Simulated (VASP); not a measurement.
Input of a VASP 6.6.1 run:

POSCAR

```
CoCN
1.0
    1.4019882300      0.8094382820      3.6070378002
   -1.4019882300      0.8094382820      3.6070378002
    0.0000000000     -1.6188765640      3.6070378002
Co N C
1 1 1
Direct
    0.0025050000      0.0025050000      0.0025050000
    0.5618340000      0.5618340000      0.5618340000
    0.4448776700      0.4448776700      0.4448776700
```

The input INCAR.step1:

```
SYSTEM = CoCN
PREC = Accurate
ENCUT = 520
EDIFF = 1E-6
ISMEAR = -1
SIGMA = 0.05
LREAL = .FALSE.
LASPH = .TRUE.
NELM = 200
ALGO = Normal
ISIF = 2
LWAVE = .FALSE.
LCHARG = .TRUE.
ISPIN = 2
MAGMOM = 2 0 0
LMAXMIX = 4
LDAU = .TRUE.
LDAUTYPE = 2
LDAUL = 2 -1 -1
LDAUU = 4 0 0
LDAUJ = 0 0 0
LDAUPRINT = 1
GGA = PE
NBANDS = 20
GGA_COMPAT = .FALSE.
NEDOS = 2001
LORBIT = 11
```

KPOINTS.step1

```
Automatic mesh
0
G
  11 11 11
  0 0 0
```

File INCAR.step2:

```
SYSTEM = CoCN
PREC = Accurate
ENCUT = 520
EDIFF = 1E-6
ISMEAR = -5
SIGMA = 0.05
LREAL = .FALSE.
LASPH = .TRUE.
NELM = 200
ALGO = Normal
ISIF = 2
LWAVE = .FALSE.
LCHARG = .FALSE.
ISPIN = 2
MAGMOM = 2 0 0
LORBIT = 11
LMAXMIX = 4
LDAU = .TRUE.
LDAUTYPE = 2
LDAUL = 2 -1 -1
LDAUU = 4 0 0
LDAUJ = 0 0 0
LDAUPRINT = 1
GGA = PE
NBANDS = 20
NEDOS = 1001
ICHARG = 11
GGA_COMPAT = .FALSE.
```

The input KPOINTS.step2:

```
Automatic mesh
0
G
  17 17 17
  0 0 0
```

Potentials or basis: VASP PAW PBE potentials, release 64 (Co, N, C).

Command:

```bash
$ cat potpaw_PBE.64/Co/POTCAR potpaw_PBE.64/N/POTCAR potpaw_PBE.64/C/POTCAR > POTCAR
$ cp INCAR.step1 INCAR
$ cp KPOINTS.step1 KPOINTS
$ mpirun -np 1 vasp_std > vasp.out
$ cp INCAR.step2 INCAR
$ cp KPOINTS.step2 KPOINTS
$ mpirun -np 1 vasp_std > vasp.out
```

(1) What does it give for the site moments?

(2) Predict the net moment.

Results:

(1) Co +1.55; N +0.10; C +0.03 μB.

(2) 1.68 μB per cell.

Caveat: a cell with one magnetic atom can't hold antiferromagnetic order, which such compounds often take.

Timing: the VASP run behind this (3 atoms in its input) took 13 min (wall time) on one MPI rank of virtual AMD Turin. The host was shared with other jobs.
